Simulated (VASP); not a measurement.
# KAlPb3 (P6_3/mmc) in VASP: relaxation of cell and atoms with PBE

Aim: the relaxation of cell and atoms of KAlPb3 with PBE.

Program: VASP 6.6.1. These are calculated values, not measurements. Logs are shortened: lines on timing, memory, paths and dates and some standing lists are left out, and cuts for length are marked.

## (1) The cell of the first run

The structure is hexagonal, space group P6_3/mmc (No. 194). The conventional cell has a = 8.199 Å, b = 8.199 Å, c = 5.576 Å, α = 90.00°, β = 90.00°, γ = 120.00°. K (site symmetry -6m2) has 12 Pb at 3.50 to 4.11 Å within 4.6 Å. Within 3.7 Å of Al (site symmetry -3m) lie 2 Al at 2.79 Å and 6 Pb at 2.96 Å. Pb (site symmetry mm2) has 2 Al at 2.96 Å and 2 K at 3.50 Å and 6 Pb at 3.67 to 3.82 Å within 3.9 Å.

## (2) Relaxation of cell and atoms, PBE

The input, INCAR:

```
SYSTEM = KAlPb3
PREC = Accurate ; ENCUT = 500
EDIFF = 1E-7 ; ISMEAR = 0
SIGMA = 0.1 ; LREAL = .FALSE.
LASPH = .TRUE. ; NELM = 120
ALGO = Normal ; ISIF = 3
LWAVE = .FALSE. ; LCHARG = .FALSE.
GGA = PE ; IBRION = 2
NSW = 100 ; EDIFFG = -0.01
GGA_COMPAT = .FALSE. ; NELMIN = 4
KPAR = 4
```

The input, KPOINTS:

```
Automatic mesh
0
G
  6 6 8
  0 0 0
```

The input, POSCAR:

```
KAlPb3
1.0
    8.1991234200      0.0000000000      0.0000000000
   -4.0995617100      7.1006491704      0.0000000000
    0.0000000000      0.0000000000      5.5759112318
K Al Pb
2 2 6
Direct
    0.3333333333      0.6666666667      0.7500000000
    0.6666666667      0.3333333333      0.2500000000
    0.0000000000      0.0000000000      0.5000000000
    0.0000000000      0.0000000000      0.0000000000
    0.1840874318      0.3681748637      0.2500000000
    0.8159125682      0.1840874318      0.7500000000
    0.8159125682      0.6318251363      0.7500000000
    0.1840874318      0.8159125682      0.2500000000
    0.6318251363      0.8159125682      0.2500000000
    0.3681748637      0.1840874318      0.7500000000
```

Potentials or basis: VASP PAW PBE potentials, release 64 (K_sv, Al, Pb_d).

The run is started by

```console
cat potpaw_PBE.64/K_sv/POTCAR potpaw_PBE.64/Al/POTCAR potpaw_PBE.64/Pb_d/POTCAR > POTCAR
mpirun -np 4 vasp_std > vasp.out
```

OUTCAR:

```text
SYSTEM = KAlPb3
   PREC = Accurate
   ENCUT = 500
   EDIFF = 1E-7
   ISMEAR = 0
   LREAL = .FALSE.
   LASPH = .TRUE.
   NELM = 120
   ISIF = 3
   GGA = PE
   IBRION = 2
   NSW = 100
   EDIFFG = -0.01
   NELMIN = 4

 ion  position               nearest neighbor table
   1  0.333  0.667  0.750-   5 3.50   5 3.50   8 3.50   8 3.50   9 3.50   9 3.50
   2  0.667  0.333  0.250-   7 3.50   7 3.50   6 3.50   6 3.50  10 3.50  10 3.50
   3  0.000  0.000  0.500-   4 2.79   4 2.79   8 2.96   6 2.96   5 2.96   7 2.96  10 2.96   9 2.96

   4  0.000  0.000  0.000-   3 2.79   3 2.79   8 2.96   6 2.96   5 2.96   7 2.96  10 2.96   9 2.96

   5  0.184  0.368  0.250-   3 2.96   4 2.96   1 3.50   1 3.50   9 3.67   8 3.67   6 3.82   6 3.82
                            10 3.82  10 3.82
   6  0.816  0.184  0.750-   3 2.96   4 2.96   2 3.50   2 3.50   7 3.67  10 3.67   9 3.82   9 3.82
                             5 3.82   5 3.82
   7  0.816  0.632  0.750-   3 2.96   4 2.96   2 3.50   2 3.50  10 3.67   6 3.67   8 3.82   8 3.82
                             9 3.82   9 3.82
   8  0.184  0.816  0.250-   3 2.96   4 2.96   1 3.50   1 3.50   5 3.67   9 3.67  10 3.82  10 3.82
                             7 3.82   7 3.82
   9  0.632  0.816  0.250-   3 2.96   4 2.96   1 3.50   1 3.50   5 3.67   8 3.67   6 3.82   6 3.82
                             7 3.82   7 3.82
  10  0.368  0.184  0.750-   3 2.96   4 2.96   2 3.50   2 3.50   7 3.67   6 3.67   8 3.82   8 3.82
                             5 3.82   5 3.82

  LATTYP: Found a hexagonal cell.
 ALAT       =     8.1991234200
 C/A-ratio  =     0.6800618732

  Lattice vectors:

 A1 = (   8.1991234200,   0.0000000000,   0.0000000000)
 A2 = (  -4.0995617100,   7.1006491704,   0.0000000000)
 A3 = (   0.0000000000,   0.0000000000,   5.5759112318)

Analysis of symmetry for initial positions (statically):
=====================================================================
 Subroutine PRICEL returns:
 Original cell was already a primitive cell.

 Routine SETGRP: Setting up the symmetry group for a
 hexagonal supercell.

 Subroutine GETGRP returns: Found 24 space group operations
 (whereof 12 operations were pure point group operations)
 out of a pool of 24 trial point group operations.

The static configuration has the point symmetry D_3d.
 The point group associated with its full space group is D_6h.

Analysis of symmetry for dynamics (positions and initial velocities):
=====================================================================
 Subroutine PRICEL returns:
 Original cell was already a primitive cell.

 Routine SETGRP: Setting up the symmetry group for a
 hexagonal supercell.

 Subroutine GETGRP returns: Found 24 space group operations
 (whereof 12 operations were pure point group operations)
 out of a pool of 24 trial point group operations.

The dynamic configuration has the point symmetry D_3d.
 The point group associated with its full space group is D_6h.

 Subroutine INISYM returns: Found 24 space group operations
 (whereof 12 operations are pure point group operations),
 and found     1 'primitive' translations

----------------------------------------------------------------------------------------

                                     Primitive cell

  volume of cell :     324.6245

  direct lattice vectors                    reciprocal lattice vectors
     8.199123420  0.000000000  0.000000000     0.121964257  0.070416097  0.000000000
    -4.099561710  7.100649170  0.000000000     0.000000000  0.140832194  0.000000000
     0.000000000  0.000000000  5.575911232     0.000000000  0.000000000  0.179342884

  length of vectors
     8.199123420  8.199123420  5.575911232     0.140832194  0.140832194  0.179342884

  position of ions in fractional coordinates (direct lattice)
     0.333333333  0.666666667  0.750000000
     0.666666667  0.333333333  0.250000000
     0.000000000  0.000000000  0.500000000
     0.000000000  0.000000000  0.000000000
     0.184087432  0.368174864  0.250000000
     0.815912568  0.184087432  0.750000000
     0.815912568  0.631825136  0.750000000
     0.184087432  0.815912568  0.250000000
     0.631825136  0.815912568  0.250000000
     0.368174864  0.184087432  0.750000000

  ion indices of the primitive-cell ions
   primitive index   ion index
                 1           1
                 2           2
                 3           3
                 4           4
                 5           5
                 6           6
[... 30 lines left out ...]

 Following reciprocal coordinates:
            Coordinates               Weight
  0.000000  0.000000  0.000000      1.000000
  0.166667  0.000000  0.000000      6.000000
  0.333333 -0.000000  0.000000      6.000000
  0.500000  0.000000  0.000000      3.000000
  0.166667  0.166667  0.000000      6.000000
  0.333333  0.166667  0.000000     12.000000
[... 16 lines left out ...]
  0.166667  0.000000  0.375000     12.000000
  0.333333 -0.000000  0.375000     12.000000
 [... further k-points ...]
   k-points           NKPTS =     35   k-points in BZ     NKDIM =     35   number of bands    NBANDS=     64
   number of dos      NEDOS =    301   number of ions     NIONS =     10
   total plane-waves  NPLWV = 151200
   dimension x,y,z NGX =    60 NGY =   60 NGZ =   42
   dimension x,y,z NGXF=   120 NGYF=  120 NGZF=   84
   ions per type =               2   2   6
   NGX,Y,Z   is equivalent  to a cutoff of  12.17, 12.17, 12.52 a.u.
   NGXF,Y,Z  is equivalent  to a cutoff of  24.33, 24.33, 25.04 a.u.
 SYSTEM =  KAlPb3
   PREC   = accura    normal or accurate (medium, high low for compatibility)
   ISTART =      0    job   : 0-new  1-cont  2-samecut
   ICHARG =      2    charge: 1-file 2-atom 10-const
   ISPIN  =      1    spin polarized calculation?
   LNONCOLLINEAR =      F non collinear calculations
   LSORBIT =      F    spin-orbit coupling
   LASPH  =      T    aspherical Exc in radial PAW
   ENCUT  =  500.0 eV  36.75 Ry    6.06 a.u.  14.95 14.95 10.17*2*pi/ulx,y,z
   NELM   =    120;   NELMIN=  4; NELMDL= -5     # of ELM steps
   EDIFF  = 0.1E-06   stopping-criterion for ELM
   LREAL  =      F    real-space projection
   EDIFFG = -.1E-01   stopping-criterion for IOM
   NSW    =    100    number of steps for IOM
   IBRION =      2    ionic relax: 0-MD 1-quasi-New 2-CG
   NFREE  =      1    steps in history (QN), initial steepest desc. (CG)
   ISIF   =      3    stress and relaxation
   ISYM   =      2    0-nonsym 1-usesym 2-fastsym
   POTIM  = 0.5000    time-step for ionic-motion
   TEBEG  =    0.0;   TEEND  =   0.0 temperature during run
   PSTRESS=    0.0 pullay stress
   NELECT =     108.0000    total number of electrons
   NUPDOWN=      -1.0000    fix difference up-down
   EMIN   =  10.00;   EMAX   =-10.00  energy-range for DOS
   EFERMI =   0.00;   METHOD = LEGACY
   ISMEAR =     0;   SIGMA  =   0.10  broadening in eV -4-tet -1-fermi 0-gaus
   EFERMI_NEDOS =   21; number of points for ismear=-14 and -15
   IALGO  =     38    algorithm
   IMIX   =      4    mixing-type and parameters
     AMIX     =   0.40;   BMIX     =  1.00
     AMIX_MAG =   1.60;   BMIX_MAG =  1.00
  volume/ion in A,a.u.               =      32.46       219.07
  Fermi-wavevector in a.u.,A,eV,Ry     =   1.134372  2.143653 17.507986  1.286801
  Thomas-Fermi vector in A             =   2.271076
   LORBIT       =      0    0 simple, 1 ext, 2 COOP (PROOUT), +10 PAW based schemes
   GGA     = PE    functional components
   LHFCALC =     F    Hartree Fock is set to
   AEXX    =    0.0000 exact exchange contribution
   IVDW    =     0    specifies the selected vdW correction
   LEPSILON=     F    determine dielectric tensor
   LRPA    =     F    only Hartree local field effects (RPA)
 conjugate gradient relaxation of ions
 non-spin polarized calculation
 Gauss-broadening in eV      SIGMA  =   0.10
  energy-cutoff  :      500.00
  volume of cell :      324.62
 maximum number of plane-waves:      8312
 NGX is ok and might be reduce to    60

--------------------------------------- Ionic step        1  -------------------------------------------

 number of electron     108.0000014 magnetization

 Free energy of the ion-electron system (eV)
  ---------------------------------------------------
  ext. energy  EPLUGINS =         0.00000000
  ---------------------------------------------------
  free energy    TOTEN  =       -30.35426047 eV

  energy without entropy =      -30.32614066  energy(sigma->0) =      -30.34020057

------------------------ aborting loop because EDIFF is reached ----------------------------------------

  FORCE on cell =-STRESS in cart. coord.  units (eV):
  Direction    XX          YY          ZZ          XY          YZ          ZX
  --------------------------------------------------------------------------------------
  -------------------------------------------------------------------------------------
  Total       -0.9574657     -0.9574657      2.9499989      0.0000000     -0.0000000      0.0000000
  in kB       -4.7255512     -4.7255512     14.5596558      0.0000000     -0.0000000      0.0000000
  external PRESSURE =       1.7028511 kB  Pullay stress =       0.0000000 kB
[... 113 lines left out ...]
  FREE ENERGIE OF THE ION-ELECTRON SYSTEM (eV)
  ---------------------------------------------------
  free  energy   TOTEN  =       -30.4598095507 eV

  energy  without entropy=      -30.4349673268  energy(sigma->0) =      -30.44738844

[... ionic steps 4 to 12 ...]

--------------------------------------- Ionic step       13  -------------------------------------------

 number of electron     107.9999973 magnetization

------------------------ aborting loop because EDIFF is reached ----------------------------------------
[... 83 lines left out ...]
--------------------------------------- Ionic step       15  -------------------------------------------

 number of electron     107.9999974 magnetization

 Free energy of the ion-electron system (eV)
  ---------------------------------------------------
  ext. energy  EPLUGINS =         0.00000000
  ---------------------------------------------------
  free energy    TOTEN  =       -30.50088448 eV

  energy without entropy =      -30.47763382  energy(sigma->0) =      -30.48925915

 E-fermi :   4.6690     XC(G=0):  -8.9367

 val. band max:        4.6237830414   @ k =   0.1667   0.1667   0.3750
 cond. band min:       4.6804704283   @ k =   0.3333   0.1667   0.5000
 fundamental gap:      0.0566873869
 Fermi energy:         4.6690116834

 k-point     1 :       0.0000    0.0000    0.0000
  band No.  band energies     occupation
      1     -26.4156      2.00000
      2     -26.4150      2.00000
      3     -12.3652      2.00000
      4     -12.3644      2.00000
      5     -12.3363      2.00000
      6     -12.3247      2.00000
[... 1597 lines left out ...]
     63       7.4568      0.00000
     64       7.9885      0.00000

 [... further k-points ...]

------------------------ aborting loop because EDIFF is reached ----------------------------------------

  FORCE on cell =-STRESS in cart. coord.  units (eV):
  Direction    XX          YY          ZZ          XY          YZ          ZX
  --------------------------------------------------------------------------------------
  -------------------------------------------------------------------------------------
  Total        0.0012531      0.0012531      0.0035708     -0.0000000      0.0000000      0.0000000
  in kB        0.0061267      0.0061267      0.0174578     -0.0000000      0.0000000      0.0000000
  external PRESSURE =       0.0099037 kB  Pullay stress =       0.0000000 kB
[... 25 lines left out ...]
  FREE ENERGIE OF THE ION-ELECTRON SYSTEM (eV)
  ---------------------------------------------------
  free  energy   TOTEN  =       -30.5008844811 eV

  energy  without entropy=      -30.4776338190  energy(sigma->0) =      -30.48925915

 reached required accuracy - stopping structural energy minimisation
```

It took 20 min on 4 MPI ranks of Intel Xeon 6975P-C (Granite Rapids), shared host; peak memory 0.78 GiB.

What came out:

* Free energy: -30.5009 eV
* Relaxed volume: 32.77 Å³/atom
* Relaxed cell: a = 7.825 Å, b = 7.825 Å, c = 6.180 Å, α = 90.00°, β = 90.00°, γ = 120.00°
* Space group after relaxing (to 0.1 Å): P6_3/mmc (No. 194)
* Energy gained by relaxing: 14.7 meV/atom
* Ionic steps: 15
* Pressure after relaxing: 0.0 GPa
* Band gap on the k mesh: zero (bands 54 and 55 overlap by 1.36 eV)

Forces on the atoms (eV/Å):
```
K    0.000  0.000  0.000
K    0.000  0.000  0.000
Al   0.000  0.000  0.000
Al   0.000  0.000  0.000
Pb   0.000  0.002  0.000
Pb  -0.002  0.001  0.000
Pb   0.000 -0.002  0.000
Pb   0.002 -0.001  0.000
Pb  -0.002 -0.001  0.000
Pb   0.002  0.001  0.000
```

The path:
```csv
step,energy change (eV),largest force (eV/Å),pressure (GPa),volume (Å³)
1,0.0000,0.1009,0.17,324.62
2,-0.0460,0.0461,0.06,326.21
3,-0.1055,0.0769,-0.14,330.02
4,-0.1121,0.1084,-0.19,331.26
5,-0.1148,0.1271,-0.22,332.33
6,-0.1169,0.1497,-0.28,334.31
7,-0.1353,0.1348,0.09,328.92
8,-0.1375,0.1244,0.29,326.30
9,-0.1453,0.0094,-0.03,328.38
10,-0.1456,0.0130,0.02,328.04
11,-0.1461,0.0105,-0.01,328.29
12,-0.1463,0.0081,-0.05,328.62
13,-0.1465,0.0111,0.03,327.46
14,-0.1466,0.0106,0.01,327.71
15,-0.1466,0.0025,0.00,327.71
```

Final structure:
```
CELL_PARAMETERS angstrom
7.82513 0.00000 0.00000
-3.91256 6.77676 0.00000
0.00000 0.00000 6.17976
ATOMIC_POSITIONS crystal
K 0.33333 0.66667 0.75000
K 0.66667 0.33333 0.25000
Al 0.00000 0.00000 0.50000
Al 0.00000 0.00000 0.00000
Pb 0.18463 0.36925 0.25000
Pb 0.81537 0.18463 0.75000
Pb 0.81537 0.63075 0.75000
Pb 0.18463 0.81537 0.25000
Pb 0.63075 0.81537 0.25000
Pb 0.36925 0.18463 0.75000
```

Caveat: spin-orbit coupling is left out, which moves the levels of the heavy elements.

The gap in the log of VASP goes by the Fermi energy; the results here count the filled bands.